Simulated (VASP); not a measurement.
# LiBe16 (a cell with a defect) in VASP: further runs

LiBe16 (a cell with a defect) is run at these levels: PBE+D3(BJ); tasks: single point.

Everything below comes from runs of VASP 6.6.1. Logs are shortened: lines on timing, memory, paths and dates and some standing lists are left out, and cuts for length are marked.

### Step 1. The cell of the first run

The cell holds a defect, 17 atoms: a = 4.580 Å, b = 3.966 Å, c = 7.177 Å, α = 90.00°, β = 90.00°, γ = 90.00°.

### Step 2. Single point, PBE+D3(BJ)

INCAR

```
PREC     = Accurate       # precision mode
ENCUT    = 650            # plane-wave cutoff, eV
EDIFF    = 1E-6           # SCF threshold, eV
ISMEAR   = -1             # smearing method
SIGMA    = 0.15           # smearing width, eV
LREAL    = F              # projectors in reciprocal space
LASPH    = T              # aspherical terms in the spheres
NELM     = 120            # most SCF steps
ALGO     = Normal         # electronic algorithm
ISIF     = 2              # what is computed and relaxed
LWAVE    = F              # write WAVECAR
LCHARG   = F              # write CHGCAR
GGA      = PE             # functional
IVDW     = 12             # dispersion correction
NBANDS   = 32             # bands
GGA_COMPAT= F
```

KPOINTS

```
regular mesh
0
Gamma
  2 3 2
```

POSCAR

```
LiBe16
1.0
   -2.2900000000     -3.9663960000      0.0000000000
    3.4350000000     -1.9831980000      0.0000000000
    0.0000000000      0.0000000000      7.1768600000
Be Li
16 1
Direct
    0.7741035952      0.3251811450     -0.1058540922
    0.4767163951      0.4533858936      0.1390440945
    0.3648381828     -0.0236449960      0.5862173708
    0.4075629312      0.1273418086      0.8950153688
    0.2897054118     -0.0295413703      0.1413710174
    0.2168777772      1.2883115312      0.3890698718
    0.4069373351     -0.5567142657      0.6465222953
    0.0361191402      0.6651565738      0.7292604287
   -0.0072733154      0.5847872220      0.0998765477
   -0.3488338886      0.2304426187      0.4285300257
   -0.0108750681      0.1956611627      0.6420495871
    0.0042196999     -0.0316846834      0.9223253623
   -0.2405354045     -0.0048110848      0.1953361219
    0.4633860543      0.7182981264      0.3867847499
   -0.3286078806     -0.1757822552      0.7133063763
    0.3726651267      0.6652702009      0.8935523335
    0.0074687322      0.7923445114      0.4349395139
```

Potentials or basis: VASP PAW PBE potentials, release 64 (Be, Li_sv).

The run is started by

```bash
> cat potpaw_PBE.64/Be/POTCAR potpaw_PBE.64/Li_sv/POTCAR > POTCAR
> mpirun -np 1 vasp_std > vasp.out
```

OUTCAR:

```text
PREC = Accurate
   ENCUT = 650
   EDIFF = 1E-6
   ISMEAR = -1
   LREAL = F
   LASPH = T
   NELM = 120
   ISIF = 2
   GGA = PE
   IVDW = 12
 IVDW          = 12

 ion  position               nearest neighbor table
   1  0.774  0.325  0.894-  12 1.78   4 1.85   9 2.06  11 2.12   8 2.16  16 2.28   2 2.28
   2  0.477  0.453  0.139-  16 2.01  14 2.07   5 2.10   4 2.20   5 2.22   6 2.25  13 2.27   1 2.28
                             9 2.29
   3  0.365  0.976  0.586-  15 1.78  14 1.82   7 1.91  11 1.97   6 2.00  10 2.00  17 2.10   7 2.17
                             8 2.20   4 2.30
   4  0.408  0.127  0.895-  16 1.84   1 1.85   5 1.95  12 1.96  16 2.14  15 2.15   7 2.18   2 2.20
                             3 2.30
   5  0.290  0.970  0.141-   4 1.95  12 2.04   9 2.07   2 2.10  14 2.18  16 2.18  13 2.19   6 2.20
                             2 2.22
   6  0.217  0.288  0.389-   3 2.00  10 2.02  14 2.05  11 2.13   7 2.13   5 2.20  17 2.21  17 2.24
                             2 2.25
   7  0.407  0.443  0.647-   3 1.91  16 1.99  15 1.99   8 2.00  10 2.10   6 2.13  11 2.15   3 2.17
                            14 2.18   4 2.18
   8  0.036  0.665  0.729-  15 1.79  12 1.84  16 1.94  11 1.98   7 2.00   1 2.16  17 2.18   3 2.20
                            11 2.21
   9  0.993  0.585  0.100-  12 1.99   1 2.06  13 2.06   5 2.07   2 2.29  16 2.31
  10  0.651  0.230  0.429-  13 1.98   3 2.00   6 2.02   7 2.10  14 2.14  11 2.18  14 2.23  17 2.38

  11  0.989  0.196  0.642-   3 1.97   8 1.98   1 2.12   6 2.13  15 2.13   7 2.15  10 2.18  17 2.19
                            12 2.21   8 2.21
  12  0.004  0.968  0.922-   1 1.78   8 1.84   4 1.96   9 1.99   5 2.04  16 2.08  11 2.21  15 2.21
                            13 2.26
  13  0.759  0.995  0.195-  10 1.98   9 2.06   5 2.19  17 2.21  14 2.22  12 2.26   2 2.27
  14  0.463  0.718  0.387-   3 1.82   6 2.05   2 2.07  17 2.14  10 2.14   7 2.18   5 2.18  13 2.22
                            10 2.23
  15  0.671  0.824  0.713-   3 1.78   8 1.79  16 1.99   7 1.99  11 2.13   4 2.15  12 2.21
  16  0.373  0.665  0.894-   4 1.84   8 1.94  15 1.99   7 1.99   2 2.01  12 2.08   4 2.14   5 2.18
                             1 2.28   9 2.31
  17  0.007  0.792  0.435-   3 2.10  14 2.14   8 2.18  11 2.19  13 2.21   6 2.21   6 2.24  10 2.38

  LATTYP: Found a simple orthorhombic cell.
 ALAT       =     3.9663962620
 B/A-ratio  =     1.1547004875
 C/A-ratio  =     1.8094157835

  Lattice vectors:

 A1 = (  -3.4350000000,   1.9831980000,   0.0000000000)
 A2 = (  -2.2900000000,  -3.9663960000,   0.0000000000)
 A3 = (   0.0000000000,   0.0000000000,   7.1768600000)

Analysis of symmetry for initial positions (statically):
=====================================================================
 Subroutine PRICEL returns:
 Original cell was already a primitive cell.

 Routine SETGRP: Setting up the symmetry group for a
 simple orthorhombic supercell.

 Subroutine GETGRP returns: Found  1 space group operations
 (whereof  1 operations were pure point group operations)
 out of a pool of  8 trial point group operations.

The static configuration has the point symmetry C_1 .

Analysis of symmetry for dynamics (positions and initial velocities):
=====================================================================
 Subroutine PRICEL returns:
 Original cell was already a primitive cell.

 Routine SETGRP: Setting up the symmetry group for a
 simple orthorhombic supercell.

 Subroutine GETGRP returns: Found  1 space group operations
 (whereof  1 operations were pure point group operations)
 out of a pool of  8 trial point group operations.

The dynamic configuration has the point symmetry C_1 .

 Subroutine INISYM returns: Found  1 space group operations
 (whereof  1 operations are pure point group operations),
 and found     1 'primitive' translations

----------------------------------------------------------------------------------------

                                     Primitive cell

  volume of cell :     130.3755

  direct lattice vectors                    reciprocal lattice vectors
    -2.290000000 -3.966396000  0.000000000    -0.109170306 -0.189088533  0.000000000
     3.435000000 -1.983198000  0.000000000     0.218340611 -0.126059022  0.000000000
     0.000000000  0.000000000  7.176860000     0.000000000  0.000000000  0.139336702
[... 41 lines left out ...]
                17          17

----------------------------------------------------------------------------------------

 KPOINTS: regular mesh

Automatic generation of k-mesh.
 Grid dimensions read from file:
 generate k-points for:    2    3    2

 Generating k-lattice:

  Cartesian coordinates                     Fractional coordinates (reciprocal lattice)
    -0.054585153 -0.094544266  0.000000000     0.500000000  0.000000000  0.000000000
     0.072780204 -0.042019674  0.000000000    -0.000000000  0.333333333  0.000000000
[... 30 lines left out ...]
   NGXF,Y,Z  is equivalent  to a cutoff of  29.04, 30.18, 27.80 a.u.
 SYSTEM =  unknown system
   PREC   = accura    normal or accurate (medium, high low for compatibility)
   ISTART =      0    job   : 0-new  1-cont  2-samecut
   ICHARG =      2    charge: 1-file 2-atom 10-const
   ISPIN  =      1    spin polarized calculation?
   LNONCOLLINEAR =      F non collinear calculations
   LSORBIT =      F    spin-orbit coupling
   LASPH  =      T    aspherical Exc in radial PAW
   ENCUT  =  650.0 eV  47.77 Ry    6.91 a.u.   9.52  8.25 14.92*2*pi/ulx,y,z
   NELM   =    120;   NELMIN=  2; NELMDL= -5     # of ELM steps
   EDIFF  = 0.1E-05   stopping-criterion for ELM
   LREAL  =      F    real-space projection
   EDIFFG = 0.1E-04   stopping-criterion for IOM
   NSW    =      0    number of steps for IOM
   IBRION =     -1    ionic relax: 0-MD 1-quasi-New 2-CG
   NFREE  =      0    steps in history (QN), initial steepest desc. (CG)
   ISIF   =      2    stress and relaxation
   ISYM   =      2    0-nonsym 1-usesym 2-fastsym
   POTIM  = 0.5000    time-step for ionic-motion
   TEBEG  =    0.0;   TEEND  =   0.0 temperature during run
   PSTRESS=    0.0 pullay stress
   NELECT =      35.0000    total number of electrons
   NUPDOWN=      -1.0000    fix difference up-down
   EMIN   =  10.00;   EMAX   =-10.00  energy-range for DOS
   EFERMI =   0.00;   METHOD = LEGACY
   ISMEAR =    -1;   SIGMA  =   0.15  broadening in eV -4-tet -1-fermi 0-gaus
   EFERMI_NEDOS =   21; number of points for ismear=-14 and -15
   IALGO  =     38    algorithm
   IMIX   =      4    mixing-type and parameters
     AMIX     =   0.40;   BMIX     =  1.00
     AMIX_MAG =   1.60;   BMIX_MAG =  1.00
  volume/ion in A,a.u.               =       7.67        51.75
  Fermi-wavevector in a.u.,A,eV,Ry     =   1.056085  1.995711 15.174786  1.115315
  Thomas-Fermi vector in A             =   2.191307
   LORBIT       =      0    0 simple, 1 ext, 2 COOP (PROOUT), +10 PAW based schemes
   GGA     = PE    functional components
   LHFCALC =     F    Hartree Fock is set to
   AEXX    =    0.0000 exact exchange contribution
   IVDW    =    12    specifies the selected vdW correction
   LEPSILON=     F    determine dielectric tensor
   LRPA    =     F    only Hartree local field effects (RPA)
 non-spin polarized calculation
  energy-cutoff  :      650.00
  volume of cell :      130.38
 maximum number of plane-waves:      4939
 NGX is ok and might be reduce to    40

 number of electron      34.9999996 magnetization

 Free energy of the ion-electron system (eV)
  ---------------------------------------------------
  ext. energy  EPLUGINS =         0.00000000
  ---------------------------------------------------
  free energy    TOTEN  =       -53.62446644 eV

  energy without entropy =      -53.36575123  energy(sigma->0) =      -53.49510883

 E-fermi :   6.7132     XC(G=0): -10.5921

 val. band max:        6.7068324276   @ k =   0.0000   0.3333   0.0000
 cond. band min:       6.7286681222   @ k =   0.0000   0.0000   0.0000
 fundamental gap:      0.0218356947
 Fermi energy:         6.7131736571

 k-point     1 :       0.0000    0.0000    0.0000
  band No.  band energies     occupation
      1     -38.5171      2.00000
      2      -4.2680      2.00000
      3      -2.2015      2.00000
      4      -2.0381      2.00000
      5       0.4258      2.00000
      6       1.2976      2.00000
[... 245 lines left out ...]
     28      12.1435      0.00000
     29      12.4859      0.00000
 [bands above 29 left out]

------------------------ aborting loop because EDIFF is reached ----------------------------------------

 Edisp (eV)   -6.30497

 E8    (eV) :    -2.2167

  FORCE on cell =-STRESS in cart. coord.  units (eV):
  Direction    XX          YY          ZZ          XY          YZ          ZX
  --------------------------------------------------------------------------------------
  -------------------------------------------------------------------------------------
  Total      18.10790    13.93081     9.06752     1.80994    -3.76582     4.78208
  in kB     222.52698   171.19500   111.43029    22.24226   -46.27793    58.76669
  external pressure =      168.38 kB  Pullay stress =        0.00 kB

 VOLUME and BASIS-vectors are now :
 -----------------------------------------------------------------------------
  energy-cutoff  :      650.00
  volume of cell :      130.38
      direct lattice vectors                 reciprocal lattice vectors
    -2.290000000 -3.966396000  0.000000000    -0.109170306 -0.189088533  0.000000000
     3.435000000 -1.983198000  0.000000000     0.218340611 -0.126059022  0.000000000
     0.000000000  0.000000000  7.176860000     0.000000000  0.000000000  0.139336702

 POSITION                                       TOTAL-FORCE (eV/Angst)
 -----------------------------------------------------------------------------------
     -0.65570     -3.71530      6.41716         3.803441     -1.068582     -0.918743
      0.46570     -2.79000      0.99790        -0.665968     -0.917141      0.735373
      2.51830     -3.38340      4.20720         0.585910      1.617178      1.731975
     -0.49590     -1.86910      6.42340         2.045442     -0.302626     -0.991065
      2.67010     -3.07370      1.01460        -0.076335      1.190055      0.979482
      0.49370     -1.43200      2.79230         0.159811      0.973249     -0.557693
[... 9 lines left out ...]
      1.43180     -2.79750      6.41290        -0.897277      0.748658      1.154529
      2.70460     -1.60100      3.12150         0.272592      1.819105     -0.498172
 -----------------------------------------------------------------------------------
    total drift:                                0.000003      0.000019      0.000216

  FREE ENERGIE OF THE ION-ELECTRON SYSTEM (eV)
  ---------------------------------------------------
  free  energy   TOTEN  =       -59.9294380600 eV

  energy  without entropy=      -59.6707228508  energy(sigma->0) =      -59.80008046
```

It took 62 s on 1 thread of Intel Xeon 8481C, shared host; peak memory 0.3 GiB.

Results:

```yaml
Free_energy: -59.9294 eV
Pressure: 16.8 GPa
Largest_force: 4.056 eV/Å
Band_gap_on_the_k_mesh: zero (an odd number of electrons rules out a gap without spin polarisation)
Dispersion_energy_per_atom: -0.371 eV
```

Forces on the atoms (eV/Å):
```
Be   3.803 -1.069 -0.919
Be  -0.666 -0.917  0.735
Be   0.586  1.617  1.732
Be   2.045 -0.303 -0.991
Be  -0.076  1.190  0.979
Be   0.160  0.973 -0.558
Be  -0.100 -0.440 -0.849
Be  -1.665 -0.480 -0.666
Be  -1.890  0.542  0.928
Be  -0.419 -1.017 -0.253
Be   0.118  0.735  0.903
Be  -0.852  0.933  1.165
Be   0.198 -0.827 -2.026
Be  -0.749 -1.402 -1.224
Be   0.132 -2.104  0.386
Be  -0.897  0.749  1.155
Li   0.273  1.819 -0.498
```

Caveat: the k points lie up to 0.69 Å⁻¹ apart, too coarse for converged energies and pressures of a metal; the atoms stand as in a frame of molecular dynamics.

### Step 3. Single point, PBE+D3(BJ)

INCAR

```
SYSTEM = LiBe16
PREC = Accurate ; ENCUT = 650
EDIFF = 1E-6 ; ISMEAR = -1
SIGMA = 0.15 ; LREAL = .False.
LASPH = .True. ; NELM = 120
ALGO = Normal ; ISIF = 2
LWAVE = .False. ; LCHARG = .True.
GGA = PE ; IVDW = 12
LELF = .True. ; LVHAR = .True.
NBANDS = 32 ; GGA_COMPAT = .False.
```

KPOINTS

```
Automatic mesh
0
Gamma
  2 3 2
  0 0 0
```

POSCAR

```
LiBe16
1.0
   -2.2900000000     -3.9663960000      0.0000000000
    3.4350000000     -1.9831980000      0.0000000000
    0.0000000000      0.0000000000      7.1768600000
Be Li
16 1
Direct
    0.8870913009      0.1801860492     -0.0415362707
    0.7034729185      0.9869149879      0.1680539958
    0.2968636469     -0.1602859530      0.5708345990
    0.3643984640     -0.0170676907      0.9419997046
    0.3435514826     -0.3508783421      0.3044088919
    0.4950639551      1.1256467124      0.3939884573
    0.5849458571     -0.8883767066      0.7170824009
    0.2599858792      0.4640953896      0.8291091090
    0.8206384287      0.4762625915      0.2785061991
   -0.1106212338      0.0025552765      0.4456405726
    0.0503524682     -0.1303035947      0.7620602882
    0.0823994063     -0.3215153885      1.0478677305
    0.1811219106      0.1869197016      0.1397686453
    0.6383777918      0.6366186735      0.5050816095
   -0.2687369186     -0.3943544523      0.8166106069
    0.5437591555      0.4903372536      1.0801381105
    0.1114498212      0.4139505359      0.5404870654
```

Potentials or basis: VASP PAW PBE potentials, release 64 (Be, Li_sv).

The run is started by

```bash
> cat potpaw_PBE.64/Be/POTCAR potpaw_PBE.64/Li_sv/POTCAR > POTCAR
> mpirun -np 1 vasp_std > vasp.out
```

Run time: 58 s. Hardware: 1 thread of Intel Xeon (Emerald Rapids), shared host; peak memory 0.3 GiB.

Results (log left out):

```yaml
Free_energy: -61.2207 eV
Pressure: 12.4 GPa
Largest_force: 3.787 eV/Å
Band_gap_on_the_k_mesh: zero (an odd number of electrons rules out a gap without spin polarisation)
Dispersion_energy_per_atom: -0.370 eV
```

Forces in eV/Å, atoms in the order of the input:
```
Be   0.460  0.763 -2.095
Be  -0.906  1.162  0.845
Be   0.887 -0.333 -0.272
Be  -1.716 -1.609 -0.530
Be   0.798  0.496 -0.482
Be   2.065 -0.215  0.366
Be  -0.285 -1.737 -1.580
Be  -0.853 -0.274 -0.135
Be  -1.013 -0.849  0.237
Be  -1.182 -1.837 -0.364
Be   2.457 -0.511 -0.634
Be   0.949  1.591  0.769
Be   0.200 -0.233  3.774
Be  -1.799  0.723  1.862
Be   0.517  1.222  0.017
Be  -0.052  0.652 -2.361
Li  -0.529  0.989  0.584
```

Stress tensor (GPa, compression positive):
```
 2.13 -3.53  8.43
-3.53  8.98  7.09
 8.43  7.09 25.99
```

Levels at points of the mesh, in eV from the Fermi level:
```tsv
k point	band 15	band 16	band 17	band 18	band 19	band 20	band 21	band 22
(0.00, 0.00, 0.00)	-2.28	-1.88	-1.62	-1.47	1.02	1.64	1.84	2.33
(0.50, 0.00, 0.00)	-1.11	-0.89	-0.56	-0.13	0.10	0.30	1.04	1.42
(0.00, 0.00, 0.50)	-1.76	-1.11	-0.52	-0.26	0.08	0.43	1.85	2.03
(0.50, 0.00, 0.50)	-1.45	-0.42	-0.10	0.41	0.96	1.22	1.57	1.73
```

Caveat: the k points lie up to 0.69 Å⁻¹ apart, too coarse for converged energies and pressures of a metal; the atoms stand as in a frame of molecular dynamics.

### Step 4. Single point, PBE+D3(BJ)

INCAR

```
PREC = Accurate
ENCUT = 650
EDIFF = 1E-6
ISMEAR = -1
SIGMA = 0.15
LREAL = F
LASPH = T
NELM = 120
ALGO = Normal
ISIF = 2
LWAVE = F
LCHARG = F
GGA = PE
IVDW = 12
NBANDS = 32
GGA_COMPAT = F
```

KPOINTS

```
Automatic mesh
0
Gamma
  2 3 2
```

POSCAR

```
LiBe16
1.0
   -2.2900000000     -3.9663960000      0.0000000000
    3.4350000000     -1.9831980000      0.0000000000
    0.0000000000      0.0000000000      7.1768600000
Be Li
16 1
Direct
    1.0376991744      0.6123816913     -0.0570583793
    0.5919227642      0.4915292955      0.0282017484
    0.6905130305      0.4253492984      0.5236551918
    0.3954584303      0.4283259987      0.7736809691
    0.5132513728     -0.0392589101     -0.1378318652
    0.4547445898      1.2084032345      0.3019426323
    0.4575430073     -0.0686248947      0.5419779681
    0.1905466600      0.8716308155      0.7371608196
    0.2120148211      0.1910375372      0.0296647838
    0.0012251667      0.2560715085      0.2503601854
    0.1285694504      0.5281583818      0.4649387058
   -0.1394844331      0.2333859238      0.7797839166
   -0.2501870653     -0.0133415952      0.0958497170
    0.7244677009      0.7015810873      0.3188023732
   -0.0167597391      0.0017526048      0.4857556090
    0.8073747939      0.7393270096      0.7458414961
    0.2092354742      0.7544830381      0.2483258695
```

The run is started by

```bash
> cat potpaw_PBE.64/Be/POTCAR potpaw_PBE.64/Li_sv/POTCAR > POTCAR
> mpirun -np 1 vasp_std > vasp.out
```

Run time: 57 s. Hardware: 1 thread of Intel Xeon (Emerald Rapids), shared host; peak memory 0.3 GiB.

It converged, with:

```
Free energy                : -60.9796 eV
Pressure                   : 13.1 GPa
Largest force              : 3.434 eV/Å
Band gap on the k mesh     : zero (an odd number of electrons rules out a gap without spin polarisation)
Dispersion energy per atom : -0.370 eV
```

Forces on the atoms (eV/Å):
```
Be   0.148 -1.661  2.605
Be  -0.168 -0.296  0.627
Be  -0.515  0.956  0.890
Be  -0.240  0.595 -0.680
Be   0.768  0.482  1.901
Be   0.375 -1.159 -0.550
Be  -0.814 -0.882  0.105
Be   1.560  0.730 -0.932
Be  -1.834  0.108 -1.261
Be   1.857  0.942  0.532
Be  -1.492 -0.001  3.093
Be   0.042 -0.799 -0.418
Be  -0.014  0.216 -1.418
Be   0.903  0.094 -1.396
Be   0.262  0.163  1.791
Be  -0.939  1.845 -2.288
Li   0.101 -1.332 -2.602
```

Stress tensor (GPa, compression positive):
```
12.87 -4.09 -7.82
-4.09  6.16 -0.47
-7.82 -0.47 20.20
```

Levels at points of the mesh, in eV from the Fermi level:
```csv
k point,band 16,band 17,band 18,band 19,band 20,band 21
"(0.00, 0.00, 0.00)",-1.24,-0.77,-0.56,0.63,1.50,1.80
"(0.50, 0.00, 0.00)",-1.13,-0.70,-0.35,0.28,0.48,1.48
"(0.00, 0.00, 0.50)",-0.78,-0.59,-0.25,0.50,1.06,1.70
"(0.50, 0.00, 0.50)",-1.02,-0.74,0.01,0.48,1.66,1.81
```

Caveat: the k points lie up to 0.69 Å⁻¹ apart, too coarse for converged energies and pressures of a metal.

### Step 5. Summary

| cell | gap on the mesh (eV) | pressure (GPa) | largest force (eV/Å) |
| --- | --- | --- | --- |
| as given, atomic positions A | none | 16.8 | 4.06 |
| as given, atomic positions B | none | 12.4 | 3.79 |
| as given, atomic positions C | none | 13.1 | 3.43 |

Alike in all rows: task single point; level PBE+D3(BJ); potentials or basis VASP PAW PBE potentials, release 64 (Be, Li_sv); no spin polarisation; k mesh 2 × 3 × 2; cutoff (eV) 650; smearing fermi-dirac 0.15 eV.

Caveats: all runs use coarse meshes; the atoms stand as in a frame of molecular dynamics (at least some runs).

Absolute energies hang on the potentials; compare differences alone.

The gap in the log of VASP goes by the Fermi energy; the results here count the filled bands.